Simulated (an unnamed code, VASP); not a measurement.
## One calculation of InSb, two programs

```
In Sb
1.0
     0.00000    3.23910    3.33627
     3.23910    0.00000    3.33627
     3.23910    3.23910    0.00000
In Sb
1 1
Direct
  0.00000 0.00000 0.00000
  0.75000 0.75000 0.75000
```

Change from the starting cell: zz strain of +3 %, crystal datasets.

Alike in both runs: task electric field gradients; functional LDA; k mesh 10 × 10 × 10; occupations fermi-dirac, width 0.03 eV; no spin polarisation.

|  | VASP | unnamed code |
| --- | --- | --- |
| version | VASP 6.6.1 | unnamed code |
| potentials or method | VASP PAW LDA potentials, release 64 (In_d, Sb), cutoff 400 eV | all-electron PAW with datasets made for the crystal, scalar-relativistic |

VASP gave:

```
pressure (GPa)                                                : -1.8
traceless stress, the component that is largest in VASP (GPa) : -0.61
size of Vzz on the site where it differs most (V/Å²)          : 7.4
```

Question: Estimate the unnamed code's values.

Answer: Pressure (GPa): -1.8; traceless stress, the component that is largest in VASP (GPa): -0.61; size of Vzz on the site where it differs most (V/Å²): 7.9.

LDA's correlation is that of Perdew and Zunger in VASP and of Perdew and Wang (1992) in the unnamed code. The unnamed code ran all-electron here, and VASP with PAW potentials.

Spin-orbit coupling is off throughout.

Run times:

|  | VASP | unnamed code |
| --- | --- | --- |
| wall time | not given | 20 s |
| run on | 1 core | 1 thread |
| processor | Intel Xeon 8259CL | Arm Neoverse V1 |
| launch command | `mpirun -np 1 vasp_std > vasp.out` | `dft run input.yaml --threads 1 --pin off --max-ram 3072MiB --backend cpu --events-out ev --progress --plain --runs-dir out` |

Each run was timed once on a host shared with other jobs, which can slow it. A run may also have computed things that aren't shown. The unnamed code was a development build.
